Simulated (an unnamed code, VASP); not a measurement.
## One calculation of PbF2, two programs

INCAR

```
SYSTEM = PbF2
  ALGO = Normal
  EDIFF = 1E-7
  EDIFFG = -0.01
  ENCUT = 600
  GGA = PE
  IBRION = 2
  ISIF = 3
  ISMEAR = 0
  LASPH = .True.
  LCHARG = .False.
  LREAL = .False.
  LWAVE = .False.
  NELM = 100
  NSW = 80
  PREC = Accurate
  SIGMA = 0.02
```

Contents of KPOINTS:

```
k-points
0
Gamma
  9 9 6
  0 0 0
```

Contents of POSCAR:

```
PbF2
1.0
    3.9731953934      0.0000000000      0.0000000000
   -1.9865976967      3.4408881448      0.0000000000
    0.0000000000      0.0000000000      5.0616916600
Pb F
1 2
Direct
    0.0000000000      0.0000000000      0.5000000000
    0.6666666667      0.3333333333      0.3013834590
    0.3333333333      0.6666666667      0.6986165410
```

Input for the unnamed code:

```yaml
crystal:
  lattice:
    - [3.9731953934, 0.0, 0.0]
    - [-1.9865976967, 3.4408881448, 0.0]
    - [0.0, 0.0, 5.06169166]
  atoms:
    - { symbol: Pb, position: [0.0, 0.0, 0.5] }
    - { symbol: F, position: [0.6666666667, 0.3333333333, 0.301383459] }
    - { symbol: F, position: [0.3333333333, 0.6666666667, 0.698616541] }
basis:
  ecutwfc: 420
kpoints:
  mp_grid: { grid: [9, 9, 6] }
hamiltonian:
  xc: pbe
scf:
  occupations: { method: gaussian, width: 0.02 }
output:
  forces: true
  stress: true
  eigenvalues: true
relax:
  adjacent_minimum: "off"
  f_tol: 0.01
  max_steps: 60
  cell: { stress_tol: 0.1 }
```

Alike in both runs: task relaxation of cell and atoms; functional PBE; k mesh 9 × 9 × 6; occupations gaussian, width 0.02 eV; no spin polarisation.

```csv
,VASP,unnamed code
version,VASP 6.6.1,unnamed code
potentials or method,"VASP PAW PBE potentials, release 64 (Pb_d, F), cutoff 600 eV","scalar-relativistic, plane waves, PAW"
valence electrons in the cell,28,28
```

The unnamed code gave:

- gap on the k mesh at the Fermi level, each at its own relaxed structure (eV): 3.03
- relaxed volume (Å³/atom): 23.19
- relaxed cell length with the largest relative difference (Å): 5.069

**Question.** What did VASP give for the same quantities?

**Answer.** gap on the k mesh at the Fermi level, each at its own relaxed structure (eV): 2.90; relaxed volume (Å³/atom): 21.43; relaxed cell length with the largest relative difference (Å): 4.690.

One of these differences is far larger than is usual between the two programs; its cause wasn't traced.

Spin-orbit coupling is off throughout.
